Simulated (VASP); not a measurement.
Here is a VASP 6.6.1 calculation.

The input INCAR:

```
PREC = Accurate ; ENCUT = 500
EDIFF = 1E-6 ; ISMEAR = -1
SIGMA = 0.1 ; LREAL = False
LASPH = True ; NELM = 120
ALGO = Normal ; ISIF = 2
LWAVE = False ; LCHARG = False
NBANDS = 36 ; GGA_COMPAT = False
```

The input KPOINTS:

```
regular mesh
0
Gamma
  5 5 5
```

Contents of POSCAR:

```
Pb
1.0
    4.8895189002      0.0000000000      0.0000000000
    0.0000000000      4.8895189002      0.0000000000
    0.0000000000      0.0000000000      4.8895189002
Pb
4
Direct
    0.0000000000      0.0000000000      0.0000000000
    0.0000000000      0.5000000000      0.5000000000
    0.5000000000      0.0000000000      0.5000000000
    0.5000000000      0.5000000000      0.0000000000
```

Potentials or basis: VASP PAW LDA potentials, release 64 (Pb_d).

The run is started by

```bash
$ cat potpaw_LDA.64/Pb_d/POTCAR > POTCAR
$ mpirun -np 1 vasp_std > vasp.out
```

(1) Predict the band gap on the k mesh.

(2) Estimate the pressure.

Answers

(1) zero (bands 28 and 29 overlap by 1.86 eV).

(2) 0.0 GPa.

Caveat: spin-orbit coupling is left out, which moves the levels of the heavy elements.

Run time: the LDA single point behind this (4 atoms in its input) took 25 s of wall time on one MPI rank of Intel Xeon 8481C. The host was shared with other jobs.
